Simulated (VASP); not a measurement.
# WS2 in VASP: single point with LDA

Aim: the single point of WS2 with LDA.

Program: VASP 6.6.1. These are calculated values, not measurements. Logs are shortened: lines on timing, memory, paths and dates and some standing lists are left out, and cuts for length are marked.

## 1. The cell of the first run

The cell holds a sheet with vacuum, 3 atoms: a = 3.126 Å, b = 3.126 Å, c = 30.080 Å, α = 90.00°, β = 90.00°, γ = 120.00°.

## 2. Single point, LDA

The input, INCAR:

```
ALGO = Normal
DIPOL = 0.5 0.5 0.285
EDIFF = 1E-6
ENCUT = 400
GGA_COMPAT = False
IDIPOL = 3
ISIF = 2
ISMEAR = 0
LASPH = True
LCHARG = False
LDIPOL = True
LREAL = False
LWAVE = False
NBANDS = 20
NELM = 120
NELMDL = -8
PREC = Accurate
SIGMA = 0.03
```

The input, KPOINTS:

```
k-points
0
Gamma
  12 12 1
```

The input, POSCAR:

```
WS2
1.0
    3.1258073309      0.0000000000      0.0000000000
   -1.5629036655      2.7070285559      0.0000000000
    0.0000000000      0.0000000000     30.0800000023
S W
2 1
Direct
    0.6666666667      0.3333333333      0.2330324732
    0.6666666667      0.3333333333      0.3367813566
    0.3333333333      0.6666666667      0.2849069149
```

Potentials or basis: VASP PAW LDA potentials, release 64 (S, W_sv).

Run with:

```sh
$ cat potpaw_LDA.64/S/POTCAR potpaw_LDA.64/W_sv/POTCAR > POTCAR
$ mpirun -np 1 vasp_std > vasp.out
```

OUTCAR:

```text
EDIFF = 1E-6
   ENCUT = 400
   ISIF = 2
   ISMEAR = 0
   LASPH = True
   LREAL = False
   NELM = 120
   NELMDL = -8
   PREC = Accurate

 ion  position               nearest neighbor table
   1  0.667  0.333  0.233-   3 2.39   3 2.39   3 2.39
   2  0.667  0.333  0.337-   3 2.39   3 2.39   3 2.39
   3  0.333  0.667  0.285-   1 2.39   2 2.39   1 2.39   2 2.39   1 2.39   2 2.39

  LATTYP: Found a hexagonal cell.
 ALAT       =     3.1258073309
 C/A-ratio  =     9.6231139088

  Lattice vectors:

 A1 = (   3.1258073309,   0.0000000000,   0.0000000000)
 A2 = (  -1.5629036655,   2.7070285559,   0.0000000000)
 A3 = (   0.0000000000,   0.0000000000,  30.0800000023)

Analysis of symmetry for initial positions (statically):
=====================================================================
 Subroutine PRICEL returns:
 Original cell was already a primitive cell.

 Routine SETGRP: Setting up the symmetry group for a
 hexagonal supercell.

 Subroutine GETGRP returns: Found 12 space group operations
 (whereof  6 operations were pure point group operations)
 out of a pool of 24 trial point group operations.

The static configuration has the point symmetry C_3v.
 The point group associated with its full space group is D_3h.

Analysis of symmetry for dynamics (positions and initial velocities):
=====================================================================
 Subroutine PRICEL returns:
 Original cell was already a primitive cell.

 Routine SETGRP: Setting up the symmetry group for a
 hexagonal supercell.

 Subroutine GETGRP returns: Found 12 space group operations
 (whereof  6 operations were pure point group operations)
 out of a pool of 24 trial point group operations.

The dynamic configuration has the point symmetry C_3v.
 The point group associated with its full space group is D_3h.

 Subroutine INISYM returns: Found 12 space group operations
 (whereof  6 operations are pure point group operations),
 and found     1 'primitive' translations

----------------------------------------------------------------------------------------

                                     Primitive cell

  volume of cell :     254.5264

  direct lattice vectors                    reciprocal lattice vectors
     3.125807331  0.000000000  0.000000000     0.319917351  0.184704369  0.000000000
    -1.562903665  2.707028556  0.000000000     0.000000000  0.369408737  0.000000000
     0.000000000  0.000000000 30.080000002     0.000000000  0.000000000  0.033244681

  length of vectors
     3.125807331  3.125807331 30.080000002     0.369408737  0.369408737  0.033244681
[... 83 lines left out ...]
   ISIF   =      2    stress and relaxation
   ISYM   =      2    0-nonsym 1-usesym 2-fastsym
   POTIM  = 0.5000    time-step for ionic-motion
   TEBEG  =    0.0;   TEEND  =   0.0 temperature during run
   PSTRESS=    0.0 pullay stress
   NELECT =      26.0000    total number of electrons
   NUPDOWN=      -1.0000    fix difference up-down
   EMIN   =  10.00;   EMAX   =-10.00  energy-range for DOS
   EFERMI =   0.00;   METHOD = LEGACY
   ISMEAR =     0;   SIGMA  =   0.03  broadening in eV -4-tet -1-fermi 0-gaus
   EFERMI_NEDOS =   21; number of points for ismear=-14 and -15
   IALGO  =     38    algorithm
   IMIX   =      4    mixing-type and parameters
     AMIX     =   0.40;   BMIX     =  1.00
     AMIX_MAG =   1.60;   BMIX_MAG =  1.00
  volume/ion in A,a.u.               =      84.84       572.54
  Fermi-wavevector in a.u.,A,eV,Ry     =   0.765282  1.446174  7.968347  0.585657
  Thomas-Fermi vector in A             =   1.865369
   LORBIT       =      0    0 simple, 1 ext, 2 COOP (PROOUT), +10 PAW based schemes
   GGA     = CA    functional components
   LHFCALC =     F    Hartree Fock is set to
   AEXX    =    0.0000 exact exchange contribution
   IVDW    =     0    specifies the selected vdW correction
   LEPSILON=     F    determine dielectric tensor
   LRPA    =     F    only Hartree local field effects (RPA)
 non-spin polarized calculation
 Gauss-broadening in eV      SIGMA  =   0.03
  energy-cutoff  :      400.00
  volume of cell :      254.53
 maximum number of plane-waves:      4655
   NGX = 11   NGY = 11   NGZ = 99

 dipolmoment           0.000000      0.000000     -0.000022 electrons x Angstroem

 number of electron      26.0000003 magnetization

 dipolmoment           0.000000      0.000000      0.000011 electrons x Angstroem

 Free energy of the ion-electron system (eV)
  ---------------------------------------------------
  ext. energy  EPLUGINS =         0.00000000
  ---------------------------------------------------
  free energy    TOTEN  =       -26.15117567 eV

  energy without entropy =      -26.15117567  energy(sigma->0) =      -26.15117567

 E-fermi :  -3.1277     XC(G=0):  -2.6902

 val. band max:       -3.3023349982   @ k =   0.3333   0.3333   0.0000
 cond. band min:      -1.3054287698   @ k =   0.3333   0.3333   0.0000
 fundamental gap:      1.9969062284
 Fermi energy:        -3.1276750399

 k-point     1 :       0.0000    0.0000    0.0000
  band No.  band energies     occupation
      1     -76.7456      2.00000
      2     -41.3095      2.00000
      3     -41.0861      2.00000
      4     -41.0861      2.00000
      5     -18.2041      2.00000
      6     -16.4650      2.00000
[... 426 lines left out ...]
     19       3.9635      0.00000
     20       6.0099      0.00000

------------------------ aborting loop because EDIFF is reached ----------------------------------------

 vacuum level on the upper side and lower side of the slab       (xc-potential included)        -0.007        -0.008

  FORCE on cell =-STRESS in cart. coord.  units (eV):
  Direction    XX          YY          ZZ          XY          YZ          ZX
  --------------------------------------------------------------------------------------
  -------------------------------------------------------------------------------------
  Total        0.1209492      0.1209492      0.1250796     -0.0000000      0.0000000      0.0000000
  in kB        0.7613434      0.7613434      0.7873435     -0.0000000      0.0000000      0.0000000
  external PRESSURE =       0.7700101 kB  Pullay stress =       0.0000000 kB

 VOLUME and BASIS-vectors are now :
 -----------------------------------------------------------------------------
  energy-cutoff  :      400.00
  volume of cell :      254.53
      direct lattice vectors                 reciprocal lattice vectors
     3.125807331  0.000000000  0.000000000     0.319917351  0.184704369  0.000000000
    -1.562903665  2.707028556  0.000000000     0.000000000  0.369408737  0.000000000
     0.000000000  0.000000000 30.080000002     0.000000000  0.000000000  0.033244681

 POSITION                                       TOTAL-FORCE (eV/Angst)
 -----------------------------------------------------------------------------------
      1.56290      0.90234      7.00962         0.000000      0.000000     -0.049007
      1.56290      0.90234     10.13038        -0.000000      0.000000      0.049007
     -0.00000      1.80469      8.57000         0.000000     -0.000000     -0.000000
 -----------------------------------------------------------------------------------
    total drift:                                0.000001     -0.000000      0.000366

  FREE ENERGIE OF THE ION-ELECTRON SYSTEM (eV)
  ---------------------------------------------------
  free  energy   TOTEN  =       -26.1511756694 eV

  energy  without entropy=      -26.1511756694  energy(sigma->0) =      -26.15117567

 vacuum level on the upper side and lower side of the slab         2.625         2.625
```

OSZICAR:

```text
N       E                     dE             d eps       ncg     rms          rms(c)
DAV:   1     0.161298304646E+03    0.16130E+03   -0.11997E+04   944   0.814E+02
DAV:   2    -0.119957759655E+02   -0.17329E+03   -0.16652E+03  1060   0.209E+02
DAV:   3    -0.272552651720E+02   -0.15259E+02   -0.15172E+02  1084   0.627E+01
[... 17 lines left out ...]
DAV:  21    -0.261511605771E+02   -0.14974E-04   -0.10039E-06   820   0.429E-03    0.731E-03
DAV:  22    -0.261511658137E+02   -0.52366E-05   -0.21201E-07   776   0.174E-03    0.371E-03
DAV:  23    -0.261511719887E+02   -0.61749E-05   -0.20956E-07   664   0.184E-03    0.216E-03
DAV:  24    -0.261511750842E+02   -0.30956E-05   -0.10585E-07   700   0.123E-03    0.320E-03
DAV:  25    -0.261511756694E+02   -0.58517E-06   -0.10751E-08   580   0.568E-04
   1 F= -.26151176E+02 E0= -.26151176E+02  d E =-.447211E-18
```

stdout:

```text
POSCAR found type information on POSCAR S W
 POSCAR found :  2 types and       3 ions
 scaLAPACK will be used
 LDA part: xc-table for (Slater(with rela. corr.)+CA(PZ))
 , standard interpolation
 POSCAR, INCAR and KPOINTS ok, starting setup
 FFT: planning ... GRIDC
 FFT: planning ... GRID_SOFT
 FFT: planning ... GRID
 WAVECAR not read
 entering main loop
```

Run time: 95 s. Hardware: 1 thread of Intel Xeon 8481C, shared host; peak memory 0.24 GiB.

Results:

- Free energy: -26.1512 eV
- Largest force: 0.049 eV/Å
- Band gap on the k mesh: 2.00 eV

Forces in eV/Å, atoms in the order of the input:
```
S    0.000  0.000 -0.049
S    0.000  0.000  0.049
W    0.000  0.000  0.000
```

Levels at points of the mesh, in eV from the valence-band top:
```tsv
k point	band 9	band 10	band 11	band 12	band 13	band 14	band 15	band 16	band 17	band 18
(0.00, 0.00, 0.00)	-2.87	-2.20	-1.56	-1.56	-0.16	3.06	3.06	3.25	3.25	5.23
(0.50, 0.00, 0.00)	-4.53	-3.46	-2.17	-1.12	-0.92	3.07	3.48	4.11	4.95	5.25
```

Caveat: spin-orbit coupling is left out, which moves the levels of the heavy elements.
